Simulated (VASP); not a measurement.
# Zr (Pm-3m) in VASP: a series of runs

Runs on Zr. Level: LDA. Tasks: single point.

Everything below comes from runs of VASP 6.6.1. Logs are shortened: lines on timing, memory, paths and dates and some standing lists are left out, and cuts for length are marked.

**1. The cell of the first run**

The structure is cubic, space group Pm-3m (No. 221). The conventional cell has a = 2.832 Å, b = 2.832 Å, c = 2.832 Å, α = 90.00°, β = 90.00°, γ = 90.00°. Zr (site symmetry m-3m) has 6 Zr at 2.83 Å within 3.7 Å.

This isn't the form of Zr at room conditions, which is hcp.

**2. Single point, LDA**

The input, INCAR:

```
SYSTEM = Zr
ALGO = Normal
EDIFF = 1E-6
ENCUT = 500
GGA_COMPAT = .False.
ISIF = 2
ISMEAR = -1
LASPH = .True.
LCHARG = .False.
LREAL = .False.
LWAVE = .False.
NBANDS = 12
NELM = 120
PREC = Accurate
SIGMA = 0.1
```

The input, KPOINTS:

```
k-points
0
Gamma
  11 11 11
  0 0 0
```

The input, POSCAR:

```
Zr
1.0
    2.8316694853      0.0000000000      0.0000000000
    0.0000000000      2.8316694853      0.0000000000
    0.0000000000      0.0000000000      2.8316694853
Zr
1
Direct
    0.0000000000      0.0000000000      0.0000000000
```

Potentials or basis: VASP PAW LDA potentials, release 64 (Zr_sv).

Run with:

```
> cat potpaw_LDA.64/Zr_sv/POTCAR > POTCAR
> mpirun -np 1 vasp_std > vasp.out
```

OUTCAR:

```text
SYSTEM = Zr
   EDIFF = 1E-6
   ENCUT = 500
   ISIF = 2
   ISMEAR = -1
   LASPH = .True.
   LREAL = .False.
   NELM = 120
   PREC = Accurate

 ion  position               nearest neighbor table
   1  0.000  0.000  0.000-

  LATTYP: Found a simple cubic cell.
 ALAT       =     2.8316694853

  Lattice vectors:

 A1 = (   2.8316694853,   0.0000000000,   0.0000000000)
 A2 = (   0.0000000000,   2.8316694853,   0.0000000000)
 A3 = (   0.0000000000,   0.0000000000,   2.8316694853)

Analysis of symmetry for initial positions (statically):
=====================================================================
 Subroutine PRICEL returns:
 Original cell was already a primitive cell.

 Routine SETGRP: Setting up the symmetry group for a
 simple cubic supercell.

 Subroutine GETGRP returns: Found 48 space group operations
 (whereof 48 operations were pure point group operations)
 out of a pool of 48 trial point group operations.

The static configuration has the point symmetry O_h .

Analysis of symmetry for dynamics (positions and initial velocities):
=====================================================================
 Subroutine PRICEL returns:
 Original cell was already a primitive cell.

 Routine SETGRP: Setting up the symmetry group for a
 simple cubic supercell.

 Subroutine GETGRP returns: Found 48 space group operations
 (whereof 48 operations were pure point group operations)
 out of a pool of 48 trial point group operations.

The dynamic configuration has the point symmetry O_h .

 Subroutine INISYM returns: Found 48 space group operations
 (whereof 48 operations are pure point group operations),
 and found     1 'primitive' translations

----------------------------------------------------------------------------------------

                                     Primitive cell

  volume of cell :      22.7053

  direct lattice vectors                    reciprocal lattice vectors
     2.831669485  0.000000000  0.000000000     0.353148560  0.000000000  0.000000000
     0.000000000  2.831669485  0.000000000     0.000000000  0.353148560  0.000000000
     0.000000000  0.000000000  2.831669485     0.000000000  0.000000000  0.353148560

  length of vectors
     2.831669485  2.831669485  2.831669485     0.353148560  0.353148560  0.353148560

  position of ions in fractional coordinates (direct lattice)
     0.000000000  0.000000000  0.000000000

  ion indices of the primitive-cell ions
   primitive index   ion index
                 1           1

----------------------------------------------------------------------------------------

 KPOINTS: k-points

Automatic generation of k-mesh.
 Grid dimensions read from file:
 generate k-points for:   11   11   11

 Generating k-lattice:

  Cartesian coordinates                     Fractional coordinates (reciprocal lattice)
     0.032104415  0.000000000  0.000000000     0.090909091  0.000000000  0.000000000
     0.000000000  0.032104415  0.000000000     0.000000000  0.090909091  0.000000000
     0.000000000  0.000000000  0.032104415     0.000000000  0.000000000  0.090909091

  Length of vectors
     0.032104415  0.032104415  0.032104415

  Shift w.r.t. Gamma in fractional coordinates (k-lattice)
     0.000000000  0.000000000  0.000000000

 Subroutine IBZKPT returns following result:
 ===========================================

 Found     56 irreducible k-points:

 Following reciprocal coordinates:
            Coordinates               Weight
  0.000000  0.000000  0.000000      1.000000
  0.090909  0.000000  0.000000      6.000000
  0.181818  0.000000  0.000000      6.000000
  0.272727  0.000000  0.000000      6.000000
  0.363636  0.000000  0.000000      6.000000
  0.454545  0.000000  0.000000      6.000000
[... 16 lines left out ...]
  0.181818  0.090909  0.090909     24.000000
  0.272727  0.090909  0.090909     24.000000
 [... further k-points ...]
   k-points           NKPTS =     56   k-points in BZ     NKDIM =     56   number of bands    NBANDS=     12
   number of dos      NEDOS =    301   number of ions     NIONS =      1
   total plane-waves  NPLWV =  13824
   dimension x,y,z NGX =    24 NGY =   24 NGZ =   24
   dimension x,y,z NGXF=    48 NGYF=   48 NGZF=   48
   ions per type =               1
   NGX,Y,Z   is equivalent  to a cutoff of  14.09, 14.09, 14.09 a.u.
   NGXF,Y,Z  is equivalent  to a cutoff of  28.18, 28.18, 28.18 a.u.
 SYSTEM =  Zr
   PREC   = accura    normal or accurate (medium, high low for compatibility)
   ISTART =      0    job   : 0-new  1-cont  2-samecut
   ICHARG =      2    charge: 1-file 2-atom 10-const
   ISPIN  =      1    spin polarized calculation?
   LNONCOLLINEAR =      F non collinear calculations
   LSORBIT =      F    spin-orbit coupling
   LASPH  =      T    aspherical Exc in radial PAW
   ENCUT  =  500.0 eV  36.75 Ry    6.06 a.u.   5.16  5.16  5.16*2*pi/ulx,y,z
   NELM   =    120;   NELMIN=  2; NELMDL= -5     # of ELM steps
   EDIFF  = 0.1E-05   stopping-criterion for ELM
   LREAL  =      F    real-space projection
   EDIFFG = 0.1E-04   stopping-criterion for IOM
   NSW    =      0    number of steps for IOM
   IBRION =     -1    ionic relax: 0-MD 1-quasi-New 2-CG
   NFREE  =      0    steps in history (QN), initial steepest desc. (CG)
   ISIF   =      2    stress and relaxation
   ISYM   =      2    0-nonsym 1-usesym 2-fastsym
   POTIM  = 0.5000    time-step for ionic-motion
   TEBEG  =    0.0;   TEEND  =   0.0 temperature during run
   PSTRESS=    0.0 pullay stress
   NELECT =      12.0000    total number of electrons
   NUPDOWN=      -1.0000    fix difference up-down
   EMIN   =  10.00;   EMAX   =-10.00  energy-range for DOS
   EFERMI =   0.00;   METHOD = LEGACY
   ISMEAR =    -1;   SIGMA  =   0.10  broadening in eV -4-tet -1-fermi 0-gaus
   EFERMI_NEDOS =   21; number of points for ismear=-14 and -15
   IALGO  =     38    algorithm
   IMIX   =      4    mixing-type and parameters
     AMIX     =   0.40;   BMIX     =  1.00
     AMIX_MAG =   1.60;   BMIX_MAG =  1.00
  volume/ion in A,a.u.               =      22.71       153.22
  Fermi-wavevector in a.u.,A,eV,Ry     =   1.323608  2.501256 23.836562  1.751938
  Thomas-Fermi vector in A             =   2.453203
   LORBIT       =      0    0 simple, 1 ext, 2 COOP (PROOUT), +10 PAW based schemes
   GGA     = CA    functional components
   LHFCALC =     F    Hartree Fock is set to
   AEXX    =    0.0000 exact exchange contribution
   IVDW    =     0    specifies the selected vdW correction
   LEPSILON=     F    determine dielectric tensor
   LRPA    =     F    only Hartree local field effects (RPA)
 non-spin polarized calculation
  energy-cutoff  :      500.00
  volume of cell :       22.71
 maximum number of plane-waves:       588
 NGX is ok and might be reduce to    24

 number of electron      12.0000000 magnetization

 Free energy of the ion-electron system (eV)
  ---------------------------------------------------
  ext. energy  EPLUGINS =         0.00000000
  ---------------------------------------------------
  free energy    TOTEN  =        -8.48756607 eV

  energy without entropy =       -8.43918621  energy(sigma->0) =       -8.46337614

 E-fermi :   8.7458     XC(G=0): -11.3032

 val. band max:        8.7441176902   @ k =   0.2727   0.0000   0.0000
 cond. band min:       8.7499998072   @ k =   0.4545   0.1818   0.1818
 fundamental gap:      0.0058821170
 Fermi energy:         8.7458325248

 k-point     1 :       0.0000    0.0000    0.0000
  band No.  band energies     occupation
      1     -39.5691      2.00000
      2     -16.9617      2.00000
      3     -16.9617      2.00000
      4     -16.9617      2.00000
      5       3.5969      2.00000
      6       6.8192      2.00000
      7       6.8192      2.00000
      8      14.8063      0.00000
      9      14.8063      0.00000
     10      14.8063      0.00000
     11      22.2181      0.00000
     12      22.2181      0.00000

 k-point     2 :       0.0909    0.0000    0.0000
  band No.  band energies     occupation
      1     -39.5537      2.00000
      2     -17.0961      2.00000
      3     -16.9503      2.00000
      4     -16.9503      2.00000
      5       3.8223      2.00000
      6       6.8836      2.00000
      7       7.0740      2.00000
      8      14.3924      0.00000
      9      14.3924      0.00000
     10      14.8342      0.00000
     11      21.2541      0.00000
     12      22.7314      0.00000

 k-point     3 :       0.1818    0.0000    0.0000
  band No.  band energies     occupation
      1     -39.5122      2.00000
      2     -17.4447      2.00000
      3     -16.9196      2.00000
      4     -16.9196      2.00000
      5       4.4099      2.00000
      6       7.0630      2.00000
      7       7.7963      1.99985
      8      13.4794      0.00000
      9      13.4794      0.00000
     10      14.9099      0.00000
     11      19.5602      0.00000
     12      23.9068      0.00000
[... 286 lines left out ...]
 k-point    23 :       0.1818    0.0909    0.0909
  band No.  band energies     occupation
      1     -39.4818      2.00000
      2     -17.4180      2.00000
      3     -17.0460      2.00000
      4     -17.0321      2.00000
      5       4.8495      2.00000
      6       7.4710      1.99999
      7       8.0018      1.99883
      8      13.0035      0.00000
      9      13.0971      0.00000
     10      14.1300      0.00000
     11      20.5080      0.00000
     12      23.0445      0.00000

 k-point    24 :       0.2727    0.0909    0.0909
  band No.  band energies     occupation
      1     -39.4271      2.00000
      2     -17.8472      2.00000
      3     -17.0031      2.00000
      4     -16.9897      2.00000
      5       5.6007      2.00000
      6       7.7236      1.99993
      7       8.8354      0.57979
      8      12.0805      0.00000
      9      12.3252      0.00000
     10      14.2584      0.00000
     11      19.0939      0.00000
     12      23.5495      0.00000

 [... further k-points ...]

------------------------ aborting loop because EDIFF is reached ----------------------------------------

  FORCE on cell =-STRESS in cart. coord.  units (eV):
  Direction    XX          YY          ZZ          XY          YZ          ZX
  --------------------------------------------------------------------------------------
  -------------------------------------------------------------------------------------
  Total        0.0149799      0.0149799      0.0149799      0.0000000      0.0000000      0.0000000
  in kB        1.0570390      1.0570390      1.0570390      0.0000000      0.0000000      0.0000000
  external PRESSURE =       1.0570390 kB  Pullay stress =       0.0000000 kB

 VOLUME and BASIS-vectors are now :
 -----------------------------------------------------------------------------
  energy-cutoff  :      500.00
  volume of cell :       22.71
      direct lattice vectors                 reciprocal lattice vectors
     2.831669485  0.000000000  0.000000000     0.353148560  0.000000000  0.000000000
     0.000000000  2.831669485  0.000000000     0.000000000  0.353148560  0.000000000
     0.000000000  0.000000000  2.831669485     0.000000000  0.000000000  0.353148560

 POSITION                                       TOTAL-FORCE (eV/Angst)
 -----------------------------------------------------------------------------------
      0.00000      0.00000      0.00000         0.000000      0.000000      0.000000
 -----------------------------------------------------------------------------------
    total drift:                                0.000000      0.000000      0.000000

  FREE ENERGIE OF THE ION-ELECTRON SYSTEM (eV)
  ---------------------------------------------------
  free  energy   TOTEN  =        -8.4875660738 eV

  energy  without entropy=       -8.4391862063  energy(sigma->0) =       -8.46337614
```

Wall time 12 s (1 thread of Intel Xeon (Emerald Rapids), shared host); peak memory 0.13 GiB.

Results:

* Free energy: -8.4876 eV
* Pressure: 0.1 GPa
* Band gap on the k mesh: zero (bands 6 and 7 overlap by 2.66 eV)

**3. Single point, LDA, non-collinear spin, zero start, spin-orbit coupling**

The input, INCAR:

```
SYSTEM = Zr
PREC = Accurate
ENCUT = 500
EDIFF = 1E-6
ISMEAR = -1
SIGMA = 0.1
LREAL = .False.
LASPH = .True.
NELM = 200
ALGO = Normal
ISIF = 2
LWAVE = .False.
LCHARG = .False.
MAGMOM = 0 0 0
LORBIT = 11
LSORBIT = .True.
GGA_COMPAT = .False.
LORBMOM = .True.
LMAXMIX = 4
GGA = CA
NBANDS = 23
```

The input, KPOINTS:

```
regular mesh
0
Gamma
  11 11 11
  0 0 0
```

POSCAR is that of step 2.

Potentials or basis: VASP PAW LDA potentials, release 64 (Zr_sv).

Run with:

```
> cat potpaw_LDA.64/Zr_sv/POTCAR > POTCAR
> mpirun -np 1 vasp_ncl > vasp.out
```

Wall time 50 s (1 thread of Intel Xeon 8481C, shared host); peak memory 0.19 GiB.

The run converged. Its results:

```yaml
Free_energy: -8.5634 eV
Pressure: 0.1 GPa
Net_moment: 0.00 μB per cell
Valence_electrons_inside_the_program's_atomic_spheres: Zr 10.11
```

Moments on the atoms (μB; x, y, z):
```
Zr  0.00 0.00 0.00
```
